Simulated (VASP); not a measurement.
Runs of VASP 6.6.1 on WS2. The structure is that of space group R3m (No. 160), or close to it. The cells are those of the table. 

```csv
cell,gap on the mesh (eV),pressure (GPa),largest force (eV/Å)
"a = 6.626 Å, angles 25.3°, 3 atoms",1.22,26.5,1.19
"a = 6.191 Å, angles 29.6°, 3 atoms",(b),7.4,1.60
"a = 6.864 Å, angles 24.4°, 3 atoms",1.03,16.6,0.89
"a = 6.407 Å, angles 27.4°, 3 atoms",1.07,15.4,1.36
"a = 5.934 Å, angles 29.6°, 3 atoms",0.41,39.6,4.73
"a = 6.170 Å, angles 28.4°, 3 atoms",0.85,(a),2.94
```

Alike in all rows: task single point; level PBEsol; potentials or basis VASP PAW PBE potentials, release 64 (W_sv, S); no spin polarisation; k mesh 12 × 12 × 12; cutoff (eV) 520; smearing gaussian 0.05 eV.

Problem. Fill in the values left out.

Solution. (a) 26.3; (b) 0.60.

Caveats: the PAW data sets were made with another functional, which shifts forces and pressure a little; spin-orbit coupling is left out, which moves the levels of the heavy elements; the stress differs along the axes, from 10 to 35 GPa (at least some runs); the stress differs along the axes, from 4 to 14 GPa (at least some runs); the stress differs along the axes, from -6 to 28 GPa (at least some runs); the stress differs along the axes, from 11 to 17 GPa (at least some runs); the stress differs along the axes, from 35 to 49 GPa (at least some runs).

A k mesh can miss the band edges, and the runs leave out spin-orbit coupling on W.

Time and hardware: 6 timed runs behind this (PBEsol single point; inputs of 3 atoms) took 3 to 6 min of wall time each (median 3.5 min), on one MPI rank of Intel Xeon 6975P-C (Granite Rapids). Launch command: `mpirun -np 1 vasp_std > vasp.out`. The hosts were shared with other jobs, which can slow a run.
